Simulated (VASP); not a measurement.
A run of VASP 6.6.1:

INCAR

```
SYSTEM = Te4MoW
PREC     = Accurate       ! precision mode
ENCUT    = 400            ! plane-wave cutoff, eV
EDIFF    = 1E-6           ! SCF threshold, eV
ISMEAR   = 0              ! smearing method
SIGMA    = 0.04           ! smearing width, eV
LREAL    = .FALSE.        ! projectors in reciprocal space
LASPH    = .TRUE.         ! aspherical terms in the spheres
NELM     = 120            ! most SCF steps
ALGO     = Normal         ! electronic algorithm
ISIF     = 2              ! what is computed and relaxed
LWAVE    = .FALSE.        ! write WAVECAR
LCHARG   = .TRUE.         ! write CHGCAR
LDIPOL   = .TRUE.       
IDIPOL   = 3            
DIPOL    = 0.5 0.5 0.500
GGA      = PS             ! functional
IVDW     = 12             ! dispersion correction
LELF     = .TRUE.         ! ELF
LVHAR    = .TRUE.       
LVACPOTAV= .TRUE.       
NBANDS   = 35             ! bands
GGA_COMPAT= .FALSE.      
NELMDL   = -8
```

File KPOINTS:

```
regular mesh
0
G
  12 12 1
  0 0 0
```

POSCAR

```
Te4MoW
1.0
    3.4500125046      0.0000000000      0.0000000000
   -1.7250062523      2.9877984723      0.0000000000
    0.0000000000      0.0000000000     25.4600000000
Te Mo W
4 1 1
Direct
    0.6666666667      0.3333333333      0.2976291378
    0.6666666667      0.3333333333      0.4399146431
    0.3333333333      0.6666666667      0.5592186424
    0.3333333333      0.6666666667      0.7024271019
    0.3333333333      0.6666666667      0.3687229335
    0.6666666667      0.3333333333      0.6309092224
```

Potentials or basis: VASP PAW PBE potentials, release 64 (Te, Mo_sv, W_sv).

Command:

```sh
$ cat potpaw_PBE.64/Te/POTCAR potpaw_PBE.64/Mo_sv/POTCAR potpaw_PBE.64/W_sv/POTCAR > POTCAR
$ mpirun -np 1 vasp_std > vasp.out
```

Hardware: 1 thread of Intel Xeon 8481C, on a shared host.

Problem. Estimate the wall time of this run.

Solution. Wall time 4.3 min on 1 thread of Intel Xeon 8481C (shared host), peak memory 0.36 GiB. Counts: scf iterations 29, k points 19.
